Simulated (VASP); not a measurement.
Input of a VASP 6.6.1 run:

File POSCAR:

```
SrO
1.0
    4.2700309501      0.0000000000      0.0000000000
   -2.1350154750      3.6979552777      0.0000000000
    0.0000000000      0.0000000000      5.1444468281
Sr O
2 2
Direct
    0.3333333333      0.6666666667     -0.0625000000
    0.6666666667      0.3333333333      0.4375000000
    0.3333333333      0.6666666667      0.4375000000
    0.6666666667      0.3333333333      0.9375000000
```

Contents of INCAR.step1:

```
  PREC = Accurate
  ENCUT = 520
  EDIFF = 1E-5
  ISMEAR = 0
  SIGMA = 0.01
  LREAL = F
  LASPH = T
  NELM = 100
  ALGO = Normal
  ISIF = 2
  LWAVE = T
  LCHARG = F
  GGA = PE
  NBANDS = 24
```

INCAR.step2

```
  PREC = Accurate
  ENCUT = 520
  EDIFF = 1E-6
  ISMEAR = 0
  SIGMA = 0.01
  LREAL = F
  LASPH = T
  NELM = 100
  ALGO = Normal
  ISIF = 2
  LWAVE = F
  LCHARG = F
  GGA = PE
  LHFCALC = T
  AEXX = 0.2
  HFSCREEN = 0.2078
  PRECFOCK = Normal
  ISTART = 1
  NBANDS = 24
```

File KPOINTS:

```
Automatic mesh
0
Gamma
  6 6 2
```

Potentials or basis: VASP PAW PBE potentials, release 64 (Sr_sv, O).

The run is started by

```bash
$ cat potpaw_PBE.64/Sr_sv/POTCAR potpaw_PBE.64/O/POTCAR > POTCAR
$ cp INCAR.step1 INCAR
$ mpirun -np 1 vasp_std > vasp.out
$ cp INCAR.step2 INCAR
$ mpirun -np 1 vasp_std > vasp.out
```

(1) Estimate the band gap on the k mesh.

(2) What does it give for the pressure?

Answers

(1) 3.70 eV.

(2) 0.7 GPa.

Caveat: the k points lie up to 0.61 Å⁻¹ apart; the structure was generated, so it needn't be the stable form of SrO; the PAW data sets were made with another functional, which shifts forces and pressure a little.

Cost: the VASP run behind this (4 atoms in its input) took 69 min of wall time on one MPI rank of virtual AMD Turin. The host was shared, so the time is rough.
